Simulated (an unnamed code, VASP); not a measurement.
# One calculation of Ge, two programs

The input INCAR:

```
ALGO = Normal
EDIFF = 1E-7
ENCUT = 520
GGA = PE
ISIF = 2
ISMEAR = 0
LASPH = T
LCHARG = T
LELF = T
LREAL = F
LVHAR = T
LWAVE = F
NBANDS = 21
NELM = 80
PREC = Accurate
SIGMA = 0.15
```

File KPOINTS:

```
k-points
0
Gamma
  16 16 16
```

File POSCAR:

```
Ge
1.0
    0.0000000000      2.7831366976      2.9222935325
    2.7831366976      0.0000000000      2.9222935325
    2.7831366976      2.7831366976      0.0000000000
Ge
2
Direct
    0.5000000000      0.5000000000      0.5000000000
    0.7500000000      0.7500000000      0.7500000000
```

Input for the unnamed code:

```yaml
crystal:
  lattice:
    - [0.0, 2.7831366976, 2.9222935325]
    - [2.7831366976, 0.0, 2.9222935325]
    - [2.7831366976, 2.7831366976, 0.0]
  atoms:
    - { symbol: Ge, position: [0.5, 0.5, 0.5] }
    - { symbol: Ge, position: [0.75, 0.75, 0.75] }
basis:
  ecutwfc: 420
kpoints:
  mp_grid: { grid: [16, 16, 16] }
hamiltonian:
  xc: pbe
scf:
  occupations: { method: gaussian, width: 0.15 }
output:
  forces: true
  stress: true
  eigenvalues: true
```

Alike in both runs: task single point; functional PBE; k mesh 16 × 16 × 16; occupations gaussian, width 0.15 eV; no spin polarisation.

|  | VASP | unnamed code |
| --- | --- | --- |
| version | VASP 6.6.1 | unnamed code |
| potentials or method | VASP PAW PBE potentials, release 64 (Ge_d) | scalar-relativistic, plane waves, PAW |
| plane-wave cutoff (eV) | 520 | 420 |
| valence electrons in the cell | 28 | 28 |

VASP gave:

- gap on the k mesh at the Fermi level (eV): none
- pressure (GPa): 3.6
- traceless stress, the component that is largest in VASP (GPa): -2.49

Problem. Estimate the unnamed code's values.

Solution. gap on the k mesh at the Fermi level (eV): none; pressure (GPa): 3.7; traceless stress, the component that is largest in VASP (GPa): -2.48.

A gap of «none» marks a metal or a gap that the smearing closes. With one functional, cell and mesh, what is left measures potentials, basis and numerics.

How long it took:

|  | unnamed code | VASP |
| --- | --- | --- |
| wall time | 14 s | not given |
| run on | 1 thread | 1 core |
| processor | Intel Xeon Platinum 8488C (Sapphire Rapids) | Intel Xeon Platinum 8488C (Sapphire Rapids) |
| launch command | `dft run input.yaml --threads 1 --pin off --max-ram 2560MiB --backend cpu --events-out ev --progress --plain --runs-dir out` | `mpirun -np 1 vasp_std > vasp.out` |

Each time is that of a single run on a shared host, so it is rough. A time includes anything else that the run computed. The unnamed code was a development build. These times show the scale of the cost.
